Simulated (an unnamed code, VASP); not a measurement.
## Two plane-wave programs on GaN

The input INCAR:

```
  PREC = Accurate
  ENCUT = 520
  EDIFF = 1E-7
  ISMEAR = -1
  SIGMA = 0.05
  LREAL = F
  LASPH = T
  NELM = 80
  ALGO = Normal
  ISIF = 2
  LWAVE = F
  LCHARG = F
  GGA = CA
  NBANDS = 46
```

KPOINTS

```
regular mesh
0
Gamma
  10 10 3
```

File POSCAR:

```
GaN
1.0
    3.1459778032      0.0000000000      0.0000000000
   -1.5729889016      2.7244966974      0.0000000000
    0.0000000000      0.0000000000     10.1454165942
Ga N
4 4
Direct
    0.0000000000      0.0000000000      0.7858680000
    0.6666666667      0.3333333333      0.0373490000
    0.3333333333      0.6666666667      0.5373490000
    0.0000000000      0.0000000000      0.2858680000
    0.0000000000      0.0000000000      0.0930380000
    0.6666666667      0.3333333333      0.3437450000
    0.0000000000      0.0000000000      0.5930380000
    0.3333333333      0.6666666667      0.8437450000
```

input.yaml

```yaml
crystal:
  lattice:
    - [3.1459778032, 0.0, 0.0]
    - [-1.5729889016, 2.7244966974, 0.0]
    - [0.0, 0.0, 10.1454165942]
  atoms:
    - { symbol: Ga, position: [0.0, 0.0, 0.785868] }
    - { symbol: Ga, position: [0.6666666667, 0.3333333333, 0.037349] }
    - { symbol: Ga, position: [0.3333333333, 0.6666666667, 0.537349] }
    - { symbol: Ga, position: [0.0, 0.0, 0.285868] }
    - { symbol: "N", position: [0.0, 0.0, 0.093038] }
    - { symbol: "N", position: [0.6666666667, 0.3333333333, 0.343745] }
    - { symbol: "N", position: [0.0, 0.0, 0.593038] }
    - { symbol: "N", position: [0.3333333333, 0.6666666667, 0.843745] }
hamiltonian:
  xc: lda
  pseudopotentials: { kind: paw }
kpoints:
  mp_grid: { grid: [10, 10, 3] }
scf:
  occupations: { method: fermi_dirac, width: 0.05 }
output:
  forces: true
  stress: true
  eigenvalues: true
```

Alike in both runs: task single point; functional LDA; k mesh 10 × 10 × 3; occupations fermi-dirac, width 0.05 eV; no spin polarisation.

|  | VASP | unnamed code |
| --- | --- | --- |
| version | VASP 6.6.1 | unnamed code |
| potentials or method | VASP PAW LDA potentials, release 64 (Ga_d, N) | unnamed-code PAW |
| plane-wave cutoff (eV) | 520 | 420 |
| valence electrons in the cell | 72 | 72 |

|  | VASP | unnamed code | unnamed code less VASP |
| --- | --- | --- | --- |
| gap on the k mesh at the Fermi level (eV) | 1.30 | 1.29 | -0.016 |
| least direct gap on the mesh (eV) | 1.30 | 1.29 | -0.016 |
| pressure (GPa) | 0.7 | -0.4 | -1.07 |
| traceless stress, the component that is largest in VASP (GPa) | 3.89 | 4.35 | +0.461 |
| rms of the force components (eV/Å) | 0.191 | 0.172 | -0.0191 |

LDA's correlation is that of Perdew and Zunger in VASP and of Perdew and Wang (1992) in the unnamed code. Atom by atom the forces differ by 0.021 eV/Å (rms over components).

Noted on the unnamed code's run: odd divisions of the mesh miss points on the zone boundary, where band edges often lie, so the gap on the mesh can be too wide.

Cost of the runs:

- unnamed code: 2.8 s of wall time on 4 threads of an Arm Neoverse V1, started by `dft run input.yaml --threads 4 --pin off --max-ram 11264MiB --backend cpu --events-out ev --progress --plain --runs-dir out`.

Each run was timed once on a shared host, so it is rough. A run may also have computed things that aren't shown. The unnamed code was a development build. These times show the scale of the cost.
